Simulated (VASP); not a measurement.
Crystal: TeP.

```xyz
4
Lattice="0.0000 3.9964 3.9964 3.9964 0.0000 3.9964 3.9964 3.9964 0.0000" Properties=species:S:1:pos:R:3 pbc="T T T"
Te    3.9964    3.9964    3.9964
Te    5.9946    5.9946    5.9946
P     0.0000    0.0000    0.0000
P     1.9982    1.9982    1.9982
```

The cell was generated, and may not be a known phase.

| Quantity | Value |
| --- | --- |
| Program | VASP 6.6.1 |
| Task | relaxation of cell and atoms |
| Functional | PBE |
| Potentials or basis | VASP PAW PBE potentials, release 64 (Te, P) |
| Cutoff | 500 eV |
| k mesh | 4 × 4 × 4 |
| Occupations | gaussian, width 0.1 eV |
| Spin | no spin polarisation |

At the start: pressure -11.2 GPa; volume 31.91 Å³/atom.

**Question.** How do energy, volume and symmetry change on relaxing?

**Answer.** Over 3 steps the energy falls by 505.8 meV/atom and the volume is 21.98 Å³/atom (-31.1 %); space group Fd-3m (No. 227, to 0.1 Å) before and after.

The path:
```csv
step,energy change (eV),largest force (eV/Å),pressure (GPa),volume (Å³)
1,0.0000,0.0000,-11.22,127.66
2,-2.0031,0.0000,-2.20,90.64
3,-2.0231,0.0000,-0.08,87.91
```

Final structure:
```xyz
4
Lattice="0.0000 3.5291 3.5291 3.5291 0.0000 3.5291 3.5291 3.5291 0.0000" Properties=species:S:1:pos:R:3 pbc="T T T"
Te    3.5291    3.5291    3.5291
Te    5.2937    5.2937    5.2937
P     0.0000    0.0000    0.0000
P     1.7646    1.7646    1.7646
```

Caveat: the volume moved by over 15 % at a fixed basis, so the end points are rough.

Cost: the PBE cell relaxation behind this (4 atoms in its input) took 55 s on one MPI rank of Intel Xeon 8481C. The command was `mpirun -np 1 vasp_std > vasp.out`. The host was shared with other jobs.
